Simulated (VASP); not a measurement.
A run of VASP 6.6.1 is set up as follows.

Contents of INCAR:

```
  PREC = Accurate
  ENCUT = 520
  EDIFF = 1E-6
  ISMEAR = 0
  SIGMA = 0.15
  LREAL = False
  LASPH = True
  NELM = 60
  ALGO = Normal
  ISIF = 2
  LWAVE = False
  LCHARG = True
  GGA = PS
  LELF = True
  LVHAR = True
  NBANDS = 12
```

File KPOINTS:

```
Automatic mesh
0
Gamma
  18 18 18
```

POSCAR

```
As
1.0
    1.8515532156      1.0689947475      3.3811969000
   -1.8515532156      1.0689947475      3.3811969000
    0.0000000000     -2.1379894949      3.3811969000
As
2
Direct
    0.2275400000      0.2275400000      0.2275400000
    0.7724600000      0.7724600000      0.7724600000
```

Potentials or basis: VASP PAW PBE potentials, release 64 (As).

Command:

```console
$ cat potpaw_PBE.64/As/POTCAR > POTCAR
$ mpirun -np 1 vasp_std > vasp.out
```

Problem. Estimate the largest force.

Solution. 0.705 eV/Å.

Problem. What does it give for the pressure?

Solution. 5.8 GPa.

Problem. Estimate the band gap on the k mesh.

Solution. Zero (bands 5 and 6 overlap by 0.45 eV).

Forces in eV/Å, atoms in the order of the input:
```
As   0.000  0.000  0.705
As   0.000  0.000 -0.705
```

Caveat: the cell differs from its parent crystal (strain -0.015 along x and y, -0.030 along z); the cell stands under pressure; the PAW data sets were made with another functional, which shifts forces and pressure a little.

Run time: the PBEsol single point behind this (2 atoms in its input) needed 1.7 min of wall time on one MPI rank of Intel Xeon 6975P-C (Granite Rapids). The host was shared with other jobs.
